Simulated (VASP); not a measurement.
CsCl:

```
CELL_PARAMETERS angstrom
0.00000 3.50655 3.50655
3.50655 0.00000 3.50655
3.50655 3.50655 0.00000
ATOMIC_POSITIONS crystal
Cs 0.00000 0.00000 0.00000
Cl 0.50000 0.50000 0.50000
```

Base run:

| Property | Result |
| --- | --- |
| Program | VASP 6.6.1 |
| Functional | LDA |
| Potentials or basis | VASP PAW LDA potentials, release 64 (Cs_sv, Cl) |
| Cutoff | 500 eV |
| k mesh | 4 × 4 × 4 |
| Occupations | gaussian, width 0.1 eV |
| Spin | no spin polarisation |

Its results: band gap on the k mesh 4.48 eV, indirect (least direct gap 4.50 eV); pressure -1.7 GPa.

Task: The run is repeated on the same cell with these changes: functional from LDA to BLYP; potentials or basis from VASP PAW LDA potentials, release 64 (Cs_sv, Cl) to VASP PAW PBE potentials, release 64 (Cs_sv, Cl). What comes out?

Result: Band gap on the k mesh 4.90 eV, indirect (least direct gap 4.92 eV); pressure 1.2 GPa.

Caveats: spin-orbit coupling is left out, which moves the levels of the heavy elements; the PAW data sets were made with another functional, which shifts forces and pressure a little (some runs).

A k mesh can miss the band edges.

Wall-clock times with 2 atoms in the input: LDA single point, 4.8 s; BLYP single point, 12 s. They ran on one MPI rank of Intel Xeon 6975P-C (Granite Rapids). Launch command: `mpirun -np 1 vasp_std > vasp.out`. The times give a sense of scale, and aren't a controlled comparison. The hosts were shared with other jobs, which can slow a run.
